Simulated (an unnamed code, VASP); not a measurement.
TiClF in VASP and in the unnamed code

INCAR

```
  PREC = Accurate
  ENCUT = 600
  EDIFF = 1E-6
  ISMEAR = 0
  SIGMA = 0.1
  LREAL = False
  LASPH = True
  NELM = 150
  ALGO = Normal
  ISIF = 3
  LWAVE = False
  LCHARG = False
  ISPIN = 2
  MAGMOM = 1 0 0
  LORBIT = 11
  LMAXMIX = 4
  GGA = PE
  IBRION = 2
  NSW = 90
  EDIFFG = -0.04
```

File KPOINTS:

```
regular mesh
0
Gamma
  6 6 4
```

File POSCAR:

```
TiClF
1.0
    3.9600669900      0.0000000000      0.0000000000
   -1.9800334900      3.4295186100      0.0000000000
    0.0000000000      0.0000000000      4.7262081600
Ti Cl F
1 1 1
Direct
    0.3333333300      0.6666666700      0.5000000000
    0.0000000000      0.0000000000      0.0000000000
    0.6666666700      0.3333333300      0.5000000000
```

Input for the unnamed code:

```yaml
crystal:
  lattice:
    - [3.96006699, 0.0, 0.0]
    - [-1.98003349, 3.42951861, 0.0]
    - [0.0, 0.0, 4.72620816]
  atoms:
    - { symbol: Ti, position: [0.33333333, 0.66666667, 0.5], spin: 1.0 }
    - { symbol: Cl, position: [0.0, 0.0, 0.0] }
    - { symbol: F, position: [0.66666667, 0.33333333, 0.5] }
basis:
  ecutwfc: 420
kpoints:
  mp_grid: { grid: [6, 6, 4] }
hamiltonian:
  xc: pbe
scf:
  occupations: { method: gaussian, width: 0.1 }
  lower_state_search: "off"
output:
  forces: true
  stress: true
  eigenvalues: true
  populations: true
magnetization:
  spin_polarized: true
relax:
  adjacent_minimum: "off"
  f_tol: 0.04
  max_steps: 70
  cell: { stress_tol: 0.4 }
```

Change from the starting cell: species swapped into the SrSiNi type (P-6m2, No. 187).

Alike in both runs: task relaxation of cell and atoms; functional PBE; k mesh 6 × 6 × 4; occupations gaussian, width 0.1 eV; collinear spin.

|  | VASP | unnamed code |
| --- | --- | --- |
| version | VASP 6.6.1 | unnamed code |
| potentials or method | VASP PAW PBE potentials, release 64 (Ti_sv, Cl, F), cutoff 600 eV | scalar-relativistic, plane waves, PAW |
| valence electrons in the cell | 26 | 26 |

```tsv
	VASP	unnamed code	unnamed code less VASP
gap on the k mesh at the Fermi level, each at its own relaxed structure (eV)	none	none	-
net moment per atom (μB)	0.66	0.66	0.000
size of the moment on the site where the two differ most (μB)	1.67	1.36	-0.303
relaxed volume (Å³/atom)	16.01	15.97	-0.038
relaxed length of the cell vector where the two differ most in proportion (Å)	4.122	4.102	-0.0195
```

Site moments also hang on the region over which each program counts them. A gap of «none» marks a metal or a gap that the smearing closes.

Noted on VASP's run: the volume moved by over 15 %.

Time and hardware:

|  | VASP | unnamed code |
| --- | --- | --- |
| wall time | not given | 51 s |
| run on | 1 core | 1 thread |
| processor | Intel Xeon 8259CL | Intel Xeon at 2.7 GHz |
| launch command | `mpirun -np 1 vasp_std > vasp.out` | `dft run input.yaml --threads 1 --pin off --max-ram 2560MiB --backend cpu --events-out ev --progress --plain --runs-dir out` |

Each time is that of a single run on a host shared with other jobs, which can slow it. The unnamed code's time covers its whole relaxation, of 7 steps. The unnamed code was a development build. These times show the scale of the cost.
